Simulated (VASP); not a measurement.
# PaGeAu (P-6m2) in VASP: single point with PBEsol

Aim: the single point of PaGeAu with PBEsol.

Program: VASP 6.6.1. These are calculated values, not measurements. Logs are shortened: lines on timing, memory, paths and dates and some standing lists are left out, and cuts for length are marked.

## Step 1: The cell of the first run

Symmetry: P-6m2, No. 187, hexagonal system. Conventional cell: a = 4.312 Å, b = 4.312 Å, c = 3.834 Å, α = 90.00°, β = 90.00°, γ = 120.00°. Pa (site symmetry -6m2) has 6 Au at 3.14 Å and 6 Ge at 3.14 Å and 2 Pa at 3.83 Å within 4.1 Å. Au (site symmetry -6m2) has 3 Ge at 2.49 Å and 6 Pa at 3.14 Å within 3.3 Å. Ge (site symmetry -6m2) has 3 Au at 2.49 Å and 6 Pa at 3.14 Å within 3.3 Å.

## Step 2: Single point, PBEsol, collinear spin

File INCAR:

```
SYSTEM = PaGeAu
PREC = Accurate
ENCUT = 520
EDIFF = 1E-6
ISMEAR = 0
SIGMA = 0.05
LREAL = .FALSE.
LASPH = .TRUE.
NELM = 150
ALGO = Fast
ISIF = 2
LWAVE = .FALSE.
LCHARG = .FALSE.
ISPIN = 2
MAGMOM = 0.05 0 0
LORBIT = 11
LMAXMIX = 6
GGA = PS
NBANDS = 30
```

File KPOINTS:

```
Automatic mesh
0
G
  8 8 8
  0 0 0
```

File POSCAR:

```
PaGeAu
1.0
    4.3121770259      0.0000000000      0.0000000000
   -2.1560885129      3.7344548500      0.0000000000
    0.0000000000      0.0000000000      3.8338506354
Pa Au Ge
1 1 1
Direct
    0.0000000000      0.0000000000      0.0000000000
    0.6666666667      0.3333333333      0.5000000000
    0.3333333333      0.6666666667      0.5000000000
```

Potentials or basis: VASP PAW PBE potentials, release 64 (Pa, Au, Ge_d).

The run is started by

```
cat potpaw_PBE.64/Pa/POTCAR potpaw_PBE.64/Au/POTCAR potpaw_PBE.64/Ge_d/POTCAR > POTCAR
mpirun -np 1 vasp_std > vasp.out
```

OUTCAR:

```text
SYSTEM = PaGeAu
   PREC = Accurate
   ENCUT = 520
   EDIFF = 1E-6
   ISMEAR = 0
   LREAL = .FALSE.
   LASPH = .TRUE.
   NELM = 150
   ISIF = 2
   ISPIN = 2
   LORBIT = 11
   GGA = PS

 ion  position               nearest neighbor table
   1  0.000  0.000  0.000-   2 3.14   3 3.14   2 3.14   3 3.14   3 3.14   3 3.14   2 3.14   2 3.14
                             2 3.14   2 3.14   3 3.14   3 3.14
   2  0.667  0.333  0.500-   3 2.49   3 2.49   3 2.49   1 3.14   1 3.14   1 3.14   1 3.14   1 3.14
                             1 3.14
   3  0.333  0.667  0.500-   2 2.49   2 2.49   2 2.49   1 3.14   1 3.14   1 3.14   1 3.14   1 3.14
                             1 3.14

  LATTYP: Found a hexagonal cell.
 ALAT       =     4.3121770259
 C/A-ratio  =     0.8890754281

  Lattice vectors:

 A1 = (   4.3121770259,   0.0000000000,   0.0000000000)
 A2 = (  -2.1560885129,   3.7344548500,   0.0000000000)
 A3 = (   0.0000000000,   0.0000000000,   3.8338506354)

Analysis of symmetry for initial positions (statically):
=====================================================================
 Subroutine PRICEL returns:
 Original cell was already a primitive cell.

 Routine SETGRP: Setting up the symmetry group for a
 hexagonal supercell.

 Subroutine GETGRP returns: Found 12 space group operations
 (whereof 12 operations were pure point group operations)
 out of a pool of 24 trial point group operations.

The static configuration has the point symmetry D_3h.

Analysis of symmetry for dynamics (positions and initial velocities):
=====================================================================
 Subroutine PRICEL returns:
 Original cell was already a primitive cell.

 Routine SETGRP: Setting up the symmetry group for a
 hexagonal supercell.

 Subroutine GETGRP returns: Found 12 space group operations
 (whereof 12 operations were pure point group operations)
 out of a pool of 24 trial point group operations.

The dynamic configuration has the point symmetry D_3h.

Analysis of structural, dynamic, and magnetic symmetry:
=====================================================================
 Subroutine PRICEL returns:
 Original cell was already a primitive cell.

 Routine SETGRP: Setting up the symmetry group for a
 hexagonal supercell.

 Subroutine GETGRP returns: Found 12 space group operations
 (whereof 12 operations were pure point group operations)
 out of a pool of 24 trial point group operations.

The overall configuration has the point symmetry D_3h.

 Subroutine INISYM returns: Found 12 space group operations
 (whereof 12 operations are pure point group operations),
 and found     1 'primitive' translations

----------------------------------------------------------------------------------------

                                     Primitive cell

  volume of cell :      61.7389

  direct lattice vectors                    reciprocal lattice vectors
     4.312177026  0.000000000  0.000000000     0.231901426  0.133888351  0.000000000
    -2.156088513  3.734454850  0.000000000     0.000000000  0.267776701  0.000000000
     0.000000000  0.000000000  3.833850635     0.000000000  0.000000000  0.260834366

  length of vectors
     4.312177026  4.312177026  3.833850635     0.267776701  0.267776701  0.260834366

  position of ions in fractional coordinates (direct lattice)
     0.000000000  0.000000000  0.000000000
     0.666666667  0.333333333  0.500000000
     0.333333333  0.666666667  0.500000000

  ion indices of the primitive-cell ions
   primitive index   ion index
                 1           1
                 2           2
                 3           3

----------------------------------------------------------------------------------------

 KPOINTS: Automatic mesh

Automatic generation of k-mesh.
 Grid dimensions read from file:
 generate k-points for:    8    8    8

 Generating k-lattice:

  Cartesian coordinates                     Fractional coordinates (reciprocal lattice)
     0.028987678  0.016736044  0.000000000     0.125000000 -0.000000000  0.000000000
     0.000000000  0.033472088  0.000000000     0.000000000  0.125000000  0.000000000
     0.000000000  0.000000000  0.032604296     0.000000000  0.000000000  0.125000000

  Length of vectors
     0.033472088  0.033472088  0.032604296

  Shift w.r.t. Gamma in fractional coordinates (k-lattice)
     0.000000000  0.000000000  0.000000000

 Subroutine IBZKPT returns following result:
 ===========================================

 Found     50 irreducible k-points:

 Following reciprocal coordinates:
            Coordinates               Weight
  0.000000  0.000000  0.000000      1.000000
  0.125000  0.000000  0.000000      6.000000
  0.250000  0.000000  0.000000      6.000000
  0.375000  0.000000  0.000000      6.000000
  0.500000  0.000000  0.000000      3.000000
  0.125000  0.125000  0.000000      6.000000
[... 16 lines left out ...]
  0.250000  0.000000  0.250000     12.000000
  0.375000  0.000000  0.250000     12.000000
 [... further k-points ...]
   k-points           NKPTS =     50   k-points in BZ     NKDIM =     50   number of bands    NBANDS=     30
   number of dos      NEDOS =    301   number of ions     NIONS =      3
   total plane-waves  NPLWV =  30720
   dimension x,y,z NGX =    32 NGY =   32 NGZ =   30
   dimension x,y,z NGXF=    64 NGYF=   64 NGZF=   60
   ions per type =               1   1   1
   NGX,Y,Z   is equivalent  to a cutoff of  12.34, 12.34, 13.01 a.u.
   NGXF,Y,Z  is equivalent  to a cutoff of  24.67, 24.67, 26.02 a.u.
 SYSTEM =  PaGeAu
   PREC   = accura    normal or accurate (medium, high low for compatibility)
   ISTART =      0    job   : 0-new  1-cont  2-samecut
   ICHARG =      2    charge: 1-file 2-atom 10-const
   ISPIN  =      2    spin polarized calculation?
   LNONCOLLINEAR =      F non collinear calculations
   LSORBIT =      F    spin-orbit coupling
   LASPH  =      T    aspherical Exc in radial PAW
   ENCUT  =  520.0 eV  38.22 Ry    6.18 a.u.   8.02  8.02  7.13*2*pi/ulx,y,z
   NELM   =    150;   NELMIN=  2; NELMDL= -5     # of ELM steps
   EDIFF  = 0.1E-05   stopping-criterion for ELM
   LREAL  =      F    real-space projection
   EDIFFG = 0.1E-04   stopping-criterion for IOM
   NSW    =      0    number of steps for IOM
   IBRION =     -1    ionic relax: 0-MD 1-quasi-New 2-CG
   NFREE  =      0    steps in history (QN), initial steepest desc. (CG)
   ISIF   =      2    stress and relaxation
   ISYM   =      2    0-nonsym 1-usesym 2-fastsym
   POTIM  = 0.5000    time-step for ionic-motion
   TEBEG  =    0.0;   TEEND  =   0.0 temperature during run
   PSTRESS=    0.0 pullay stress
   NELECT =      38.0000    total number of electrons
   NUPDOWN=      -1.0000    fix difference up-down
   EMIN   =  10.00;   EMAX   =-10.00  energy-range for DOS
   EFERMI =   0.00;   METHOD = LEGACY
   ISMEAR =     0;   SIGMA  =   0.05  broadening in eV -4-tet -1-fermi 0-gaus
   EFERMI_NEDOS =   21; number of points for ismear=-14 and -15
   IALGO  =     68    algorithm
   IMIX   =      4    mixing-type and parameters
     AMIX     =   0.40;   BMIX     =  1.00
     AMIX_MAG =   1.60;   BMIX_MAG =  1.00
  volume/ion in A,a.u.               =      20.58       138.88
  Fermi-wavevector in a.u.,A,eV,Ry     =   1.392568  2.631572 26.385033  1.939245
  Thomas-Fermi vector in A             =   2.516298
   LORBIT       =     11    0 simple, 1 ext, 2 COOP (PROOUT), +10 PAW based schemes
   GGA     = PS    functional components
   LHFCALC =     F    Hartree Fock is set to
   AEXX    =    0.0000 exact exchange contribution
   IVDW    =     0    specifies the selected vdW correction
   LEPSILON=     F    determine dielectric tensor
   LRPA    =     F    only Hartree local field effects (RPA)
 spin polarized calculation
 RMM-DIIS sequential band-by-band and
 Gauss-broadening in eV      SIGMA  =   0.05
  energy-cutoff  :      520.00
  volume of cell :       61.74
 maximum number of plane-waves:      1676
   NGX = 17   NGY = 17   NGZ = 15

 number of electron      38.0000002 magnetization      -0.0000096

 number of electron      38.0000002 magnetization       0.0000503

 Free energy of the ion-electron system (eV)
  ---------------------------------------------------
  ext. energy  EPLUGINS =         0.00000000
  ---------------------------------------------------
  free energy    TOTEN  =       -20.44377183 eV

  energy without entropy =      -20.44230538  energy(sigma->0) =      -20.44303860

 E-fermi :  10.2454     XC(G=0): -12.0817

 val. band max:       10.2316756516   @ k =   0.5000   0.0000   0.2500
 cond. band min:      10.3138719666   @ k =   0.3750   0.1250   0.2500
 fundamental gap:      0.0821963150
 Fermi energy:        10.2454016258

 spin component 1

 k-point     1 :       0.0000    0.0000    0.0000
  band No.  band energies     occupation
      1     -32.4257      1.00000
      2     -14.2003      1.00000
      3     -14.2003      1.00000
      4     -14.1331      1.00000
      5     -14.1331      1.00000
      6     -14.1233      1.00000
[... 781 lines left out ...]
     29      14.3738      0.00000
     30      16.1275      0.00000

 [... further k-points ...]

 spin component 2

 k-point     1 :       0.0000    0.0000    0.0000
  band No.  band energies     occupation
      1     -32.4255      1.00000
      2     -14.2003      1.00000
      3     -14.2003      1.00000
      4     -14.1331      1.00000
      5     -14.1331      1.00000
      6     -14.1233      1.00000
[... 781 lines left out ...]
     29      14.3734      0.00000
     30      16.0359      0.00000

 [... further k-points ...]

------------------------ aborting loop because EDIFF is reached ----------------------------------------

  FORCE on cell =-STRESS in cart. coord.  units (eV):
  Direction    XX          YY          ZZ          XY          YZ          ZX
  --------------------------------------------------------------------------------------
  -------------------------------------------------------------------------------------
  Total       -0.1948487     -0.1948487     -0.0550297     -0.0000000      0.0000000      0.0000000
  in kB       -5.0564904     -5.0564904     -1.4280676     -0.0000000      0.0000000      0.0000000
  external PRESSURE =      -3.8470161 kB  Pullay stress =       0.0000000 kB

 VOLUME and BASIS-vectors are now :
 -----------------------------------------------------------------------------
  energy-cutoff  :      520.00
  volume of cell :       61.74
      direct lattice vectors                 reciprocal lattice vectors
     4.312177026  0.000000000  0.000000000     0.231901426  0.133888351  0.000000000
    -2.156088513  3.734454850  0.000000000     0.000000000  0.267776701  0.000000000
     0.000000000  0.000000000  3.833850635     0.000000000  0.000000000  0.260834366

 POSITION                                       TOTAL-FORCE (eV/Angst)
 -----------------------------------------------------------------------------------
      0.00000      0.00000      0.00000        -0.000000     -0.000000      0.000000
      2.15609      1.24482      1.91693        -0.000000      0.000000      0.000000
     -0.00000      2.48964      1.91693         0.000000      0.000000      0.000000
 -----------------------------------------------------------------------------------
    total drift:                                0.000003     -0.000002     -0.000000

  FREE ENERGIE OF THE ION-ELECTRON SYSTEM (eV)
  ---------------------------------------------------
  free  energy   TOTEN  =       -20.4437718291 eV

  energy  without entropy=      -20.4423053756  energy(sigma->0) =      -20.44303860

 total charge

# of ion       s       p       d       f       tot
--------------------------------------------------
    1        2.147   5.909   1.197   1.225  10.477
    2        0.714   0.633   8.570   0.000   9.916
    3        1.108   1.314  10.066   0.000  12.488
--------------------------------------------------
tot          3.969   7.856  19.832   1.225  32.881

 magnetization (x)

# of ion       s       p       d       f       tot
--------------------------------------------------
    1        0.000   0.000  -0.000   0.000   0.000
    2        0.000  -0.000  -0.000   0.000  -0.000
    3       -0.000  -0.000  -0.000   0.000  -0.000
--------------------------------------------------
tot          0.000  -0.000  -0.000   0.000   0.000
```

Wall time 8.4 min (1 thread of Intel Xeon Platinum 8488C (Sapphire Rapids), shared host); peak memory 0.35 GiB.

What came out:

- Free energy: -20.4438 eV
- Pressure: -0.4 GPa
- Band gap on the k mesh: 0.01 eV (least direct gap 0.13 eV)
- Net moment: 0.00 μB per cell
- Valence electrons inside the program's atomic spheres: Pa 10.48; Au 9.92; Ge 12.49

Stress tensor (GPa, compression positive):
```
-0.51  0.00  0.00
 0.00 -0.51  0.00
 0.00  0.00 -0.14
```

Caveat: the smearing spreads over this small gap; the PAW data sets were made with another functional, which shifts forces and pressure a little; spin-orbit coupling is left out, which moves the levels of the heavy elements. A k mesh can miss the band edges.

The gap in the log of VASP goes by the Fermi energy; the results here count the filled bands.